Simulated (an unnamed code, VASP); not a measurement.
**Two plane-wave programs on CsMn**

```
Cs Mn
1.0
     5.99822    0.00000    0.00000
     0.00000    5.99822    0.00000
     0.00000    0.00000    5.99822
Cs Mn
4 4
Cartesian
  0.8038 0.8038 0.8038
  2.1954 5.1945 3.8029
  3.8029 2.1954 5.1945
  5.1945 3.8029 2.1954
  5.0655 5.0655 5.0655
  3.9318 0.9327 2.0664
  2.0664 3.9318 0.9327
  0.9327 2.0664 3.9318
```

Alike in both runs: task relaxation of cell and atoms; functional PBE; k mesh 4 × 4 × 4; occupations gaussian, width 0.1 eV; collinear spin.

```csv
,VASP,unnamed code
version,VASP 6.6.1,unnamed code
potentials or method,"VASP PAW PBE potentials, release 64 (Cs_sv, Mn_pv)","scalar-relativistic, plane waves, PAW"
plane-wave cutoff (eV),500,420
valence electrons in the cell,88,96
```

The unnamed code gave:

| Item | Value |
| --- | --- |
| gap on the k mesh at the Fermi level, each at its own relaxed structure (eV) | none |
| net moment per atom (μB) | 2.19 |
| size of the moment on the site where the two differ most (μB) | 4.57 |
| relaxed volume (Å³/atom) | 49.48 |
| relaxed length of the cell vector where the two differ most in proportion (Å) | 7.342 |

Question: What did VASP give for the same quantities?

Answer: gap on the k mesh at the Fermi level, each at its own relaxed structure (eV): none; net moment per atom (μB): 2.18; size of the moment on the site where the two differ most (μB): 4.25; relaxed volume (Å³/atom): 46.48; relaxed length of the cell vector where the two differ most in proportion (Å): 7.191.

Site moments also hang on the region over which each program counts them. A gap of «none» marks a metal or a gap that the smearing closes. One of these differences is far larger than is usual between the two programs; its cause wasn't traced. VASP's potentials hold 88 valence electrons a cell and the unnamed code's 96, so a difference there can come from the potentials and not from the codes.

Neither program's run includes spin-orbit coupling. Noted on VASP's run: the volume moved by over 15 %.

Time and hardware:

- unnamed code: 187 s of wall time on 1 thread of an Intel Xeon 6975P-C (Granite Rapids), started by `dft run input.yaml --threads 1 --pin off --max-ram 2560MiB --backend cpu --events-out ev --progress --plain --runs-dir out`.

Each time is that of a single run on a host shared with other jobs, which can slow it. The unnamed code's time covers its whole relaxation, of 8 steps. The unnamed code was a development build.
